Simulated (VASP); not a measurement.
# Sn (C2/m) in VASP: single point with PBEsol

Aim: the single point of Sn with PBEsol.

All numbers are computed with VASP 6.6.1; they aren't measurements. Logs are shortened: lines on timing, memory, paths and dates and some standing lists are left out, and cuts for length are marked.

### 1 The cell of the first run

Symmetry: C2/m, No. 12, monoclinic system. Conventional cell: a = 4.860 Å, b = 4.677 Å, c = 3.454 Å, α = 90.00°, β = 133.09°, γ = 90.00°. Sn (site symmetry 2/m) has 12 Sn at 3.37 to 3.55 Å within 4.4 Å.

### 2 Single point, PBEsol (strain +0.0375 x Voigt [0, 0, 0, 0, 0, 1])

The input, INCAR:

```
SYSTEM = Sn
PREC = Accurate
ENCUT = 520
EDIFF = 1E-7
ISMEAR = 0
SIGMA = 0.15
LREAL = .False.
LASPH = .True.
NELM = 100
ALGO = Fast
ISIF = 2
LWAVE = .False.
LCHARG = .False.
GGA = PS
NBANDS = 13
```

The input, KPOINTS:

```
Automatic mesh
0
Gamma
  20 20 20
  0 0 0
```

The input, POSCAR:

```
Sn
1.0
   -1.6932474938      1.7431743938      2.3383420000
    1.6932474938     -1.7431743938      2.3383420000
    1.7598305062      1.8079196062     -2.3383420000
Sn
1
Direct
    0.0000000000      0.0000000000      0.0000000000
```

Potentials or basis: VASP PAW PBE potentials, release 64 (Sn_d).

Command:

```console
cat potpaw_PBE.64/Sn_d/POTCAR > POTCAR
mpirun -np 1 vasp_std > vasp.out
```

OUTCAR:

```text
SYSTEM = Sn
   PREC = Accurate
   ENCUT = 520
   EDIFF = 1E-7
   ISMEAR = 0
   LREAL = .False.
   LASPH = .True.
   NELM = 100
   ISIF = 2
   GGA = PS

 ion  position               nearest neighbor table
   1  0.000  0.000  0.000-

  LATTYP: Found a base centered monoclinic cell.
 ALAT       =     4.8603473302
 B/A-ratio  =     0.9622118919
 C/A-ratio  =     0.7105839765
 COS(beta)  =    -0.6831903328

  Lattice vectors:

 A1 = (  -1.6932474938,   1.7431743938,  -2.3383420000)
 A2 = (  -1.6932474938,   1.7431743938,   2.3383420000)
 A3 = (   3.4530780000,   0.0647452124,   0.0000000000)

Analysis of symmetry for initial positions (statically):
=====================================================================
 Subroutine PRICEL returns:
 Original cell was already a primitive cell.

 Routine SETGRP: Setting up the symmetry group for a
 base centered monoclinic supercell.

 Subroutine GETGRP returns: Found  4 space group operations
 (whereof  4 operations were pure point group operations)
 out of a pool of  4 trial point group operations.

The static configuration has the point symmetry C_2h.

Analysis of symmetry for dynamics (positions and initial velocities):
=====================================================================
 Subroutine PRICEL returns:
 Original cell was already a primitive cell.

 Routine SETGRP: Setting up the symmetry group for a
 base centered monoclinic supercell.

 Subroutine GETGRP returns: Found  4 space group operations
 (whereof  4 operations were pure point group operations)
 out of a pool of  4 trial point group operations.

The dynamic configuration has the point symmetry C_2h.

 Subroutine INISYM returns: Found  4 space group operations
 (whereof  4 operations are pure point group operations),
 and found     1 'primitive' translations

----------------------------------------------------------------------------------------

                                     Primitive cell

  volume of cell :      28.6631

  direct lattice vectors                    reciprocal lattice vectors
    -1.693247494  1.743174394  2.338342000    -0.005281920  0.281702395  0.213826720
     1.693247494 -1.743174394  2.338342000     0.289698549 -0.005431848  0.213826720
     1.759830506  1.807919606 -2.338342000     0.284416629  0.276270548  0.000000000

  length of vectors
     3.372474959  3.372474959  3.439973840     0.353703272  0.360106402  0.396507546

  position of ions in fractional coordinates (direct lattice)
     0.000000000  0.000000000  0.000000000

  ion indices of the primitive-cell ions
   primitive index   ion index
                 1           1

----------------------------------------------------------------------------------------

 KPOINTS: Automatic mesh

Automatic generation of k-mesh.
 Grid dimensions read from file:
 generate k-points for:   20   20   20

 Generating k-lattice:

  Cartesian coordinates                     Fractional coordinates (reciprocal lattice)
    -0.000264096  0.014085120  0.010691336     0.050000000 -0.000000000  0.000000000
     0.014484927 -0.000271592  0.010691336    -0.000000000  0.050000000  0.000000000
     0.014220831  0.013813527  0.000000000    -0.000000000  0.000000000  0.050000000

  Length of vectors
     0.017685164  0.018005320  0.019825377

  Shift w.r.t. Gamma in fractional coordinates (k-lattice)
     0.000000000  0.000000000  0.000000000

 Subroutine IBZKPT returns following result:
 ===========================================

 Found   2112 irreducible k-points:

 Following reciprocal coordinates:
            Coordinates               Weight
  0.000000  0.000000  0.000000      1.000000
  0.050000 -0.000000  0.000000      4.000000
  0.100000 -0.000000 -0.000000      4.000000
  0.150000 -0.000000  0.000000      4.000000
  0.200000 -0.000000 -0.000000      4.000000
  0.250000 -0.000000  0.000000      4.000000
[... 16 lines left out ...]
 -0.450000  0.050000  0.000000      4.000000
 -0.400000  0.050000  0.000000      4.000000
 [... further k-points ...]
   k-points           NKPTS =   2112   k-points in BZ     NKDIM =   2112   number of bands    NBANDS=     13
   number of dos      NEDOS =    301   number of ions     NIONS =      1
   total plane-waves  NPLWV =  21952
   dimension x,y,z NGX =    28 NGY =   28 NGZ =   28
   dimension x,y,z NGXF=    56 NGYF=   56 NGZF=   56
   ions per type =               1
   NGX,Y,Z   is equivalent  to a cutoff of  13.80, 13.80, 13.53 a.u.
   NGXF,Y,Z  is equivalent  to a cutoff of  27.61, 27.61, 27.06 a.u.
 SYSTEM =  Sn
   PREC   = accura    normal or accurate (medium, high low for compatibility)
   ISTART =      0    job   : 0-new  1-cont  2-samecut
   ICHARG =      2    charge: 1-file 2-atom 10-const
   ISPIN  =      1    spin polarized calculation?
   LNONCOLLINEAR =      F non collinear calculations
   LSORBIT =      F    spin-orbit coupling
   LASPH  =      T    aspherical Exc in radial PAW
   ENCUT  =  520.0 eV  38.22 Ry    6.18 a.u.   6.27  6.27  6.40*2*pi/ulx,y,z
   NELM   =    100;   NELMIN=  2; NELMDL= -5     # of ELM steps
   EDIFF  = 0.1E-06   stopping-criterion for ELM
   LREAL  =      F    real-space projection
   EDIFFG = 0.1E-05   stopping-criterion for IOM
   NSW    =      0    number of steps for IOM
   IBRION =     -1    ionic relax: 0-MD 1-quasi-New 2-CG
   NFREE  =      0    steps in history (QN), initial steepest desc. (CG)
   ISIF   =      2    stress and relaxation
   ISYM   =      2    0-nonsym 1-usesym 2-fastsym
   POTIM  = 0.5000    time-step for ionic-motion
   TEBEG  =    0.0;   TEEND  =   0.0 temperature during run
   PSTRESS=    0.0 pullay stress
   NELECT =      14.0000    total number of electrons
   NUPDOWN=      -1.0000    fix difference up-down
   EMIN   =  10.00;   EMAX   =-10.00  energy-range for DOS
   EFERMI =   0.00;   METHOD = LEGACY
   ISMEAR =     0;   SIGMA  =   0.15  broadening in eV -4-tet -1-fermi 0-gaus
   EFERMI_NEDOS =   21; number of points for ismear=-14 and -15
   IALGO  =     68    algorithm
   IMIX   =      4    mixing-type and parameters
     AMIX     =   0.40;   BMIX     =  1.00
     AMIX_MAG =   1.60;   BMIX_MAG =  1.00
  volume/ion in A,a.u.               =      28.66       193.43
  Fermi-wavevector in a.u.,A,eV,Ry     =   1.289267  2.436361 22.615734  1.662210
  Thomas-Fermi vector in A             =   2.421170
   LORBIT       =      0    0 simple, 1 ext, 2 COOP (PROOUT), +10 PAW based schemes
   GGA     = PS    functional components
   LHFCALC =     F    Hartree Fock is set to
   AEXX    =    0.0000 exact exchange contribution
   IVDW    =     0    specifies the selected vdW correction
   LEPSILON=     F    determine dielectric tensor
   LRPA    =     F    only Hartree local field effects (RPA)
 non-spin polarized calculation
 RMM-DIIS sequential band-by-band and
 Gauss-broadening in eV      SIGMA  =   0.15
  energy-cutoff  :      520.00
  volume of cell :       28.66
 maximum number of plane-waves:       785
 NGX is ok and might be reduce to    28

 number of electron      14.0000000 magnetization

 Free energy of the ion-electron system (eV)
  ---------------------------------------------------
  ext. energy  EPLUGINS =         0.00000000
  ---------------------------------------------------
  free energy    TOTEN  =        -4.21027029 eV

  energy without entropy =       -4.20425165  energy(sigma->0) =       -4.20726097

 E-fermi :   7.3761     XC(G=0): -10.2547

 val. band max:        7.3756260966   @ k =  -0.3500  -0.2000   0.2000
 cond. band min:       7.3815263186   @ k =  -0.1000   0.5000   0.3000
 fundamental gap:      0.0059002220
 Fermi energy:         7.3760998212

 k-point     1 :       0.0000    0.0000    0.0000
  band No.  band energies     occupation
      1     -14.0988      2.00000
      2     -14.0713      2.00000
      3     -14.0570      2.00000
      4     -14.0306      2.00000
      5     -13.9894      2.00000
      6      -3.4219      2.00000
      7      14.3684      0.00000
      8      14.5240      0.00000
      9      14.9106      0.00000
     10      17.9905      0.00000
     11      18.4919      0.00000
     12      19.0065      0.00000
     13      19.1845      0.00000

 k-point     2 :       0.0500   -0.0000    0.0000
  band No.  band energies     occupation
      1     -14.0971      2.00000
      2     -14.0699      2.00000
      3     -14.0566      2.00000
      4     -14.0301      2.00000
      5     -13.9897      2.00000
      6      -3.3736      2.00000
      7      13.8375      0.00000
      8      14.4240      0.00000
      9      14.8103      0.00000
     10      17.6075      0.00000
     11      18.8357      0.00000
     12      19.3133      0.00000
     13      19.6640      0.00000

 k-point     3 :       0.1000   -0.0000   -0.0000
  band No.  band energies     occupation
      1     -14.0928      2.00000
      2     -14.0665      2.00000
      3     -14.0555      2.00000
      4     -14.0279      2.00000
      5     -13.9905      2.00000
      6      -3.2287      2.00000
      7      12.5550      0.00000
      8      14.2892      0.00000
      9      14.5542      0.00000
     10      17.3091      0.00000
     11      19.1442      0.00000
     12      19.6034      0.00000
     13      20.4996      0.00000

 k-point     4 :       0.1500   -0.0000    0.0000
  band No.  band energies     occupation
      1     -14.0871      2.00000
      2     -14.0643      2.00000
      3     -14.0529      2.00000
      4     -14.0218      2.00000
      5     -13.9909      2.00000
      6      -2.9874      2.00000
      7      11.0670      0.00000
      8      14.0765      0.00000
      9      14.2518      0.00000
     10      17.1022      0.00000
     11      19.2605      0.00000
     12      19.7440      0.00000
     13      20.5138      0.00000

 k-point     5 :       0.2000   -0.0000   -0.0000
  band No.  band energies     occupation
      1     -14.0819      2.00000
      2     -14.0652      2.00000
      3     -14.0501      2.00000
      4     -14.0103      2.00000
      5     -13.9895      2.00000
      6      -2.6500      2.00000
      7       9.5608      0.00000
      8      13.7544      0.00000
      9      14.0239      0.00000
     10      16.9507      0.00000
     11      18.8274      0.00000
     12      19.8318      0.00000
     13      20.5757      0.00000
[... 257 lines left out ...]
 k-point    22 :       0.5000    0.0500   -0.0000
  band No.  band energies     occupation
      1     -14.0805      2.00000
      2     -14.0715      2.00000
      3     -14.0560      2.00000
      4     -13.9582      2.00000
      5     -13.9360      2.00000
      6       0.5056      2.00000
      7       3.0577      2.00000
      8      12.2259      0.00000
      9      13.0975      0.00000
     10      16.6142      0.00000
     11      17.2004      0.00000
     12      18.5334      0.00000
     13      19.1435      0.00000

 k-point    23 :      -0.4500    0.0500    0.0000
  band No.  band energies     occupation
      1     -14.0795      2.00000
      2     -14.0710      2.00000
      3     -14.0555      2.00000
      4     -13.9613      2.00000
      5     -13.9406      2.00000
      6       0.0345      2.00000
      7       3.6938      2.00000
      8      12.2941      0.00000
      9      13.1320      0.00000
     10      16.5598      0.00000
     11      17.3568      0.00000
     12      18.4867      0.00000
     13      19.3959      0.00000

 k-point    24 :      -0.4000    0.0500    0.0000
  band No.  band energies     occupation
      1     -14.0775      2.00000
      2     -14.0708      2.00000
      3     -14.0539      2.00000
      4     -13.9676      2.00000
      5     -13.9502      2.00000
      6      -0.6197      2.00000
      7       4.7082      2.00000
      8      12.4161      0.00000
      9      13.2264      0.00000
     10      16.5895      0.00000
     11      17.5798      0.00000
     12      18.4928      0.00000
     13      19.8079      0.00000

 [... further k-points ...]

------------------------ aborting loop because EDIFF is reached ----------------------------------------

  FORCE on cell =-STRESS in cart. coord.  units (eV):
  Direction    XX          YY          ZZ          XY          YZ          ZX
  --------------------------------------------------------------------------------------
  -------------------------------------------------------------------------------------
  Total       -0.6051669     -0.7073471     -0.6492543     -0.0173073      0.0000000      0.0000000
  in kB      -33.8268739    -39.5384192    -36.2912160     -0.9674223      0.0000000      0.0000000
  external PRESSURE =     -36.5521697 kB  Pullay stress =       0.0000000 kB

 VOLUME and BASIS-vectors are now :
 -----------------------------------------------------------------------------
  energy-cutoff  :      520.00
  volume of cell :       28.66
      direct lattice vectors                 reciprocal lattice vectors
    -1.693247494  1.743174394  2.338342000    -0.005281920  0.281702395  0.213826720
     1.693247494 -1.743174394  2.338342000     0.289698549 -0.005431848  0.213826720
     1.759830506  1.807919606 -2.338342000     0.284416629  0.276270548  0.000000000

 POSITION                                       TOTAL-FORCE (eV/Angst)
 -----------------------------------------------------------------------------------
      0.00000      0.00000      0.00000         0.000000      0.000000      0.000000
 -----------------------------------------------------------------------------------
    total drift:                                0.000000     -0.000000     -0.000000

  FREE ENERGIE OF THE ION-ELECTRON SYSTEM (eV)
  ---------------------------------------------------
  free  energy   TOTEN  =        -4.2102702894 eV

  energy  without entropy=       -4.2042516479  energy(sigma->0) =       -4.20726097
```

Run time: 10 min. Hardware: 1 thread of Intel Xeon Platinum 8488C (Sapphire Rapids), shared host; peak memory 0.77 GiB.

Results:

| Property | Result |
| --- | --- |
| Free energy | -4.2103 eV |
| Pressure | -3.7 GPa |
| Band gap on the k mesh | zero (bands 7 and 8 overlap by 9.06 eV) |

Caveat: the cell differs from its parent crystal (strain +0.0375 x Voigt [0, 0, 0, 0, 0, 1]); the cell stands under tension; the PAW data sets were made with another functional, which shifts forces and pressure a little; spin-orbit coupling is left out, which moves the levels of the heavy elements.
